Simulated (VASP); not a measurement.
# Ti (P6_3/mmc) in VASP: a series of runs

The runs below take Ti through single point, with PBEsol.

Everything below comes from runs of VASP 6.6.1. Logs are shortened: lines on timing, memory, paths and dates and some standing lists are left out, and cuts for length are marked.

## 1. The cell of the first run

The structure is hexagonal, space group P6_3/mmc (No. 194). Conventional cell: a = 2.832 Å, b = 2.832 Å, c = 4.686 Å, α = 90.00°, β = 90.00°, γ = 120.00°. Within 3.7 Å of Ti (site symmetry -6m2) lie 12 Ti at 2.83 to 2.86 Å.

## 2. Single point, PBEsol (strain -0.040 along x and y, +0.000 along z)

Contents of INCAR:

```
SYSTEM = Ti
PREC = Accurate
ENCUT = 520
EDIFF = 1E-6
ISMEAR = 0
SIGMA = 0.15
LREAL = .False.
LASPH = .True.
NELM = 60
ALGO = Fast
ISIF = 2
LWAVE = .False.
LCHARG = .False.
GGA = PS
NBANDS = 19
```

Contents of KPOINTS:

```
Automatic mesh
0
Gamma
  18 18 10
  0 0 0
```

Contents of POSCAR:

```
Ti
1.0
    2.8319979460      0.0000000000      0.0000000000
   -1.4159989730      2.4525821647      0.0000000000
    0.0000000000      0.0000000000      4.6860000000
Ti
2
Direct
    0.3333333333      0.6666666667      0.2500000000
    0.6666666667      0.3333333333      0.7500000000
```

Potentials or basis: VASP PAW PBE potentials, release 64 (Ti_sv).

On the command line:

```sh
$ cat potpaw_PBE.64/Ti_sv/POTCAR > POTCAR
$ mpirun -np 1 vasp_std > vasp.out
```

OUTCAR:

```text
SYSTEM = Ti
   PREC = Accurate
   ENCUT = 520
   EDIFF = 1E-6
   ISMEAR = 0
   LREAL = .False.
   LASPH = .True.
   NELM = 60
   ISIF = 2
   GGA = PS

 ion  position               nearest neighbor table
   1  0.333  0.667  0.250-   2 2.86   2 2.86   2 2.86   2 2.86   2 2.86   2 2.86
   2  0.667  0.333  0.750-   1 2.86   1 2.86   1 2.86   1 2.86   1 2.86   1 2.86

  LATTYP: Found a hexagonal cell.
 ALAT       =     2.8319979460
 C/A-ratio  =     1.6546622170

  Lattice vectors:

 A1 = (   2.8319979460,   0.0000000000,   0.0000000000)
 A2 = (  -1.4159989730,   2.4525821647,   0.0000000000)
 A3 = (   0.0000000000,   0.0000000000,   4.6860000000)

Analysis of symmetry for initial positions (statically):
=====================================================================
 Subroutine PRICEL returns:
 Original cell was already a primitive cell.

 Routine SETGRP: Setting up the symmetry group for a
 hexagonal supercell.

 Subroutine GETGRP returns: Found 24 space group operations
 (whereof 12 operations were pure point group operations)
 out of a pool of 24 trial point group operations.

The static configuration has the point symmetry D_3d.
 The point group associated with its full space group is D_6h.

Analysis of symmetry for dynamics (positions and initial velocities):
=====================================================================
 Subroutine PRICEL returns:
 Original cell was already a primitive cell.

 Routine SETGRP: Setting up the symmetry group for a
 hexagonal supercell.

 Subroutine GETGRP returns: Found 24 space group operations
 (whereof 12 operations were pure point group operations)
 out of a pool of 24 trial point group operations.

The dynamic configuration has the point symmetry D_3d.
 The point group associated with its full space group is D_6h.

 Subroutine INISYM returns: Found 24 space group operations
 (whereof 12 operations are pure point group operations),
 and found     1 'primitive' translations

----------------------------------------------------------------------------------------

                                     Primitive cell

  volume of cell :      32.5476

  direct lattice vectors                    reciprocal lattice vectors
     2.831997946  0.000000000  0.000000000     0.353107601  0.203866768  0.000000000
    -1.415998973  2.452582165  0.000000000     0.000000000  0.407733537  0.000000000
     0.000000000  0.000000000  4.686000000     0.000000000  0.000000000  0.213401622

[... 82 lines left out ...]
   NELM   =     60;   NELMIN=  2; NELMDL= -5     # of ELM steps
   EDIFF  = 0.1E-05   stopping-criterion for ELM
   LREAL  =      F    real-space projection
   EDIFFG = 0.1E-04   stopping-criterion for IOM
   NSW    =      0    number of steps for IOM
   IBRION =     -1    ionic relax: 0-MD 1-quasi-New 2-CG
   NFREE  =      0    steps in history (QN), initial steepest desc. (CG)
   ISIF   =      2    stress and relaxation
   ISYM   =      2    0-nonsym 1-usesym 2-fastsym
   POTIM  = 0.5000    time-step for ionic-motion
   TEBEG  =    0.0;   TEEND  =   0.0 temperature during run
   PSTRESS=    0.0 pullay stress
   NELECT =      24.0000    total number of electrons
   NUPDOWN=      -1.0000    fix difference up-down
   EMIN   =  10.00;   EMAX   =-10.00  energy-range for DOS
   EFERMI =   0.00;   METHOD = LEGACY
   ISMEAR =     0;   SIGMA  =   0.15  broadening in eV -4-tet -1-fermi 0-gaus
   EFERMI_NEDOS =   21; number of points for ismear=-14 and -15
   IALGO  =     68    algorithm
   IMIX   =      4    mixing-type and parameters
     AMIX     =   0.40;   BMIX     =  1.00
     AMIX_MAG =   1.60;   BMIX_MAG =  1.00
  volume/ion in A,a.u.               =      16.27       109.82
  Fermi-wavevector in a.u.,A,eV,Ry     =   1.479014  2.794931 29.762509  2.187483
  Thomas-Fermi vector in A             =   2.593224
   LORBIT       =      0    0 simple, 1 ext, 2 COOP (PROOUT), +10 PAW based schemes
   GGA     = PS    functional components
   LHFCALC =     F    Hartree Fock is set to
   AEXX    =    0.0000 exact exchange contribution
   IVDW    =     0    specifies the selected vdW correction
   LEPSILON=     F    determine dielectric tensor
   LRPA    =     F    only Hartree local field effects (RPA)
 non-spin polarized calculation
 RMM-DIIS sequential band-by-band and
 Gauss-broadening in eV      SIGMA  =   0.15
  energy-cutoff  :      520.00
  volume of cell :       32.55
 maximum number of plane-waves:       887
 NGX is ok and might be reduce to    24

 number of electron      24.0000001 magnetization

 Free energy of the ion-electron system (eV)
  ---------------------------------------------------
  ext. energy  EPLUGINS =         0.00000000
  ---------------------------------------------------
  free energy    TOTEN  =       -16.66666935 eV

  energy without entropy =      -16.64342737  energy(sigma->0) =      -16.65504836

 E-fermi :   8.8938     XC(G=0): -11.9495

 val. band max:        8.8893294690   @ k =   0.2222   0.2222   0.5000
 cond. band min:       8.8976452509   @ k =   0.1667  -0.0000   0.0000
 fundamental gap:      0.0083157819
 Fermi energy:         8.8937585568

 k-point     1 :       0.0000    0.0000    0.0000
  band No.  band energies     occupation
      1     -47.5942      2.00000
      2     -47.4400      2.00000
      3     -24.3246      2.00000
      4     -23.5333      2.00000
      5     -23.5333      2.00000
      6     -23.5145      2.00000
[... 505 lines left out ...]
      6     -23.7603      2.00000
[... 11 lines left out ...]
     18      12.6411      0.00000
     19      13.6563      0.00000

 [... further k-points ...]

------------------------ aborting loop because EDIFF is reached ----------------------------------------

  FORCE on cell =-STRESS in cart. coord.  units (eV):
  Direction    XX          YY          ZZ          XY          YZ          ZX
  --------------------------------------------------------------------------------------
  -------------------------------------------------------------------------------------
  Total        0.9541986      0.9541986     -0.0737205     -0.0000000      0.0000000      0.0000000
  in kB       46.9710832     46.9710832     -3.6289431     -0.0000000      0.0000000      0.0000000
  external PRESSURE =      30.1044078 kB  Pullay stress =       0.0000000 kB

 VOLUME and BASIS-vectors are now :
 -----------------------------------------------------------------------------
  energy-cutoff  :      520.00
  volume of cell :       32.55
      direct lattice vectors                 reciprocal lattice vectors
     2.831997946  0.000000000  0.000000000     0.353107601  0.203866768  0.000000000
    -1.415998973  2.452582165  0.000000000     0.000000000  0.407733537  0.000000000
     0.000000000  0.000000000  4.686000000     0.000000000  0.000000000  0.213401622

 POSITION                                       TOTAL-FORCE (eV/Angst)
 -----------------------------------------------------------------------------------
     -0.00000      1.63505      1.17150        -0.000000     -0.000000      0.000000
      1.41600      0.81753      3.51450         0.000000      0.000000      0.000000
 -----------------------------------------------------------------------------------
    total drift:                               -0.000000      0.000000     -0.000000

  FREE ENERGIE OF THE ION-ELECTRON SYSTEM (eV)
  ---------------------------------------------------
  free  energy   TOTEN  =       -16.6666693483 eV

  energy  without entropy=      -16.6434273670  energy(sigma->0) =      -16.65504836
```

stdout:

```text
POSCAR found type information on POSCAR Ti
 POSCAR found :  1 types and       2 ions
 scaLAPACK will be used
 -----------------------------------------------------------------------------
|                                                                             |
|                                                                             |
|     You enforced a specific xc type in the INCAR file but a different       |
[... 21 lines left out ...]
WARNING in EDDRMM: call to ZHEGV failed, returncode =   8  4     17
WARNING in EDDRMM: call to ZHEGV failed, returncode =   6  3      4
WARNING in EDDRMM: call to ZHEGV failed, returncode =   6  3     10
WARNING in EDDRMM: call to ZHEGV failed, returncode =   8  4      5
WARNING in EDDRMM: call to ZHEGV failed, returncode =   6  3      4
WARNING in EDDRMM: call to ZHEGV failed, returncode =   6  3     12
WARNING in EDDRMM: call to ZHEGV failed, returncode =   8  4     11
```

Wall time 3.9 min (1 thread of AMD EPYC 9R45 (Zen 5), shared host); peak memory 0.21 GiB.

What came out:

| Property | Result |
| --- | --- |
| Free energy | -16.6667 eV |
| Pressure | 3.0 GPa |
| Band gap on the k mesh | zero (bands 12 and 13 overlap by 0.99 eV) |

Caveat: the cell differs from its parent crystal (strain -0.040 along x and y, +0.000 along z); the stress differs along the axes, from -0 to 5 GPa; the PAW data sets were made with another functional, which shifts forces and pressure a little.

## 3. Single point, PBEsol (strain +0.000 along x and y, -0.040 along z)

Contents of INCAR:

```
ALGO = Fast ; EDIFF = 1E-6
ENCUT = 520 ; GGA = PS
ISIF = 2 ; ISMEAR = 0
LASPH = True ; LCHARG = False
LREAL = False ; LWAVE = False
NBANDS = 19 ; NELM = 80
PREC = Accurate ; SIGMA = 0.15
```

Contents of KPOINTS:

```
k-points
0
Gamma
  18 18 10
```

Contents of POSCAR:

```
Ti
1.0
    2.9499978604      0.0000000000      0.0000000000
   -1.4749989302      2.5547730882      0.0000000000
    0.0000000000      0.0000000000      4.4985600000
Ti
2
Direct
    0.3333333333      0.6666666667      0.2500000000
    0.6666666667      0.3333333333      0.7500000000
```

Potentials or basis: VASP PAW PBE potentials, release 64 (Ti_sv).

On the command line:

```sh
$ cat potpaw_PBE.64/Ti_sv/POTCAR > POTCAR
$ mpirun -np 1 vasp_std > vasp.out
```

Wall time 4.5 min (1 thread of AMD EPYC 9R45 (Zen 5), shared host); peak memory 0.21 GiB.

The run converged. Its results:

```
Free energy            : -16.6768 eV
Pressure               : -1.9 GPa
Band gap on the k mesh : zero (bands 12 and 13 overlap by 1.10 eV)
```

Stress tensor (GPa, compression positive):
```
-3.23  0.00  0.00
 0.00 -3.23  0.00
 0.00  0.00  0.81
```

Levels at points of the mesh, in eV from the Fermi level:
```csv
k point,band 10,band 11,band 12,band 13,band 14,band 15
"(0.00, 0.00, 0.00)",-2.75,0.73,0.73,1.14,1.21,1.31
"(0.50, 0.00, 0.00)",-2.27,-1.87,-0.74,0.28,0.79,1.36
"(0.00, 0.00, 0.50)",-4.29,0.24,0.24,0.56,0.56,0.56
"(0.50, 0.00, 0.50)",-2.62,-0.77,-0.77,1.37,1.37,1.65
```

Caveat: the cell differs from its parent crystal (strain +0.000 along x and y, -0.040 along z); the PAW data sets were made with another functional, which shifts forces and pressure a little.

[end of part 1 of 2]

The gap in the log of VASP goes by the Fermi energy; the results here count the filled bands.